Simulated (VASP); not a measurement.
Write the native input for VASP 6.6.1 that does the following.

* Task: single point
* Functional: PBE
* Potentials or basis: VASP PAW PBE potentials, release 64 (Hf_pv, Te)
* Cutoff: 400 eV
* k mesh: 10 × 10 × 1
* Occupations: fermi-dirac, width 0.02 eV
* Spin: no spin polarisation
* Dipole correction: no
* Further INCAR settings: ALGO = Normal; EDIFF = 1e-06; NBANDS = 18; NELMDL = -8

The structure of HfTe2 lies in POSCAR:

```
HfTe2
1.0
    3.9924001523      0.0000000000      0.0000000000
   -1.9962000762      3.4575199540      0.0000000000
    0.0000000000      0.0000000000     18.4782157384
Hf Te
1 2
Direct
    0.0005530000      0.0053640000      0.5010540000
    0.6697710000      0.3422280000      0.4031240000
    0.3234780000      0.6718020000      0.5944580000
```

One way to write it, as run:

INCAR

```
SYSTEM = HfTe2
PREC = Accurate
ENCUT = 400
EDIFF = 1E-6
ISMEAR = -1
SIGMA = 0.02
LREAL = .False.
LASPH = .True.
NELM = 120
ALGO = Normal
ISIF = 2
LWAVE = .False.
LCHARG = .False.
GGA = PE
NBANDS = 18
GGA_COMPAT = .False.
NELMDL = -8
```

KPOINTS

```
regular mesh
0
Gamma
  10 10 1
  0 0 0
```

Potentials or basis: VASP PAW PBE potentials, release 64 (Hf_pv, Te).

Run with:

```bash
$ cat potpaw_PBE.64/Hf_pv/POTCAR potpaw_PBE.64/Te/POTCAR > POTCAR
$ mpirun -np 1 vasp_std > vasp.out
```

It gave:

```
Largest force          : 0.508 eV/Å
Band gap on the k mesh : zero (bands 11 and 12 overlap by 0.29 eV)
```

Caveat: there is no dipole correction, which matters where the two faces differ; spin-orbit coupling is left out, which moves the levels of the heavy elements.

Wall time 6.5 min on 1 thread of Intel Xeon 8481C (shared host), peak memory 0.39 GiB.
